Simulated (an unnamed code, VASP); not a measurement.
One calculation of HBr, two programs

The input POSCAR:

```
HBr
1.0
    3.2539240000     -2.7044310000      0.0000000000
    3.2539240000      2.7044310000      0.0000000000
    0.0000000000      0.0000000000      5.4523060000
H Br
2 2
Direct
    0.9440700000      0.0559300000      0.6817120000
    0.0559300000      0.9440700000      0.1817120000
    0.7513660000      0.2486340000      0.4972880000
    0.2486340000      0.7513660000      0.9972880000
```

INCAR.step1

```
PREC = Accurate ; ENCUT = 600
ISMEAR = 0 ; SIGMA = 0.02
LREAL = False ; LASPH = True
NELM = 100 ; GGA = PE
ALGO = Normal ; EDIFF = 1E-4
LWAVE = True ; LCHARG = False
```

INCAR.step2

```
PREC = Accurate ; ENCUT = 600
EDIFF = 1E-6 ; ISMEAR = 0
SIGMA = 0.02 ; LREAL = False
LASPH = True ; NELM = 100
ALGO = Normal ; ISIF = 3
LWAVE = False ; LCHARG = False
METAGGA = R2SCAN ; LMIXTAU = True
IBRION = 2 ; NSW = 70
EDIFFG = -0.02 ; ISTART = 1
```

Contents of KPOINTS:

```
regular mesh
0
Gamma
  6 6 4
```

Input for the unnamed code:

```yaml
crystal:
  lattice:
    - [3.253924, -2.704431, 0.0]
    - [3.253924, 2.704431, 0.0]
    - [0.0, 0.0, 5.452306]
  atoms:
    - { symbol: H, position: [0.94407, 0.05593, 0.681712] }
    - { symbol: H, position: [0.05593, 0.94407, 0.181712] }
    - { symbol: Br, position: [0.751366, 0.248634, 0.497288] }
    - { symbol: Br, position: [0.248634, 0.751366, 0.997288] }
basis:
  ecutwfc: 500
kpoints:
  mp_grid: { grid: [6, 6, 4] }
hamiltonian:
  xc: r2scan
scf:
  occupations: { method: gaussian, width: 0.02 }
output:
  forces: true
  stress: true
  eigenvalues: true
relax:
  adjacent_minimum: "off"
  f_tol: 0.02
  max_steps: 50
  cell: { stress_tol: 0.1 }
```

Alike in both runs: task relaxation of cell and atoms; functional r2SCAN; k mesh 6 × 6 × 4; occupations gaussian, width 0.02 eV; no spin polarisation.

|  | VASP | unnamed code |
| --- | --- | --- |
| version | VASP 6.6.1 | unnamed code |
| potentials or method | VASP PAW PBE potentials, release 64 (H, Br), cutoff 600 eV | scalar-relativistic, plane waves, PAW |
| valence electrons in the cell | 16 | 16 |

VASP gave:

* gap on the k mesh at the Fermi level, each at its own relaxed structure (eV): 5.34
* relaxed volume (Å³/atom): 23.99
* relaxed cell length with the largest relative difference (Å): 4.231

**Question.** What did the unnamed code give for the same quantities?

**Answer.** gap on the k mesh at the Fermi level, each at its own relaxed structure (eV): 5.35; relaxed volume (Å³/atom): 23.99; relaxed cell length with the largest relative difference (Å): 4.231.

VASP's potentials were made for PBE, not for r2SCAN.

Noted on VASP's run: the relaxation stopped at its first step, so nothing moved.

Time and hardware:

- unnamed code: 10 s of wall time on 1 thread of an Intel Xeon 6975P-C (Granite Rapids), started by `dft run input.yaml --threads 1 --pin off --max-ram 2560MiB --backend cpu --events-out ev --progress --plain --runs-dir out`.

Each time is that of a single run on a host shared with other jobs, which can slow it. The unnamed code's time covers its whole relaxation, of 2 steps. The unnamed code was a development build. These times show the scale of the cost.
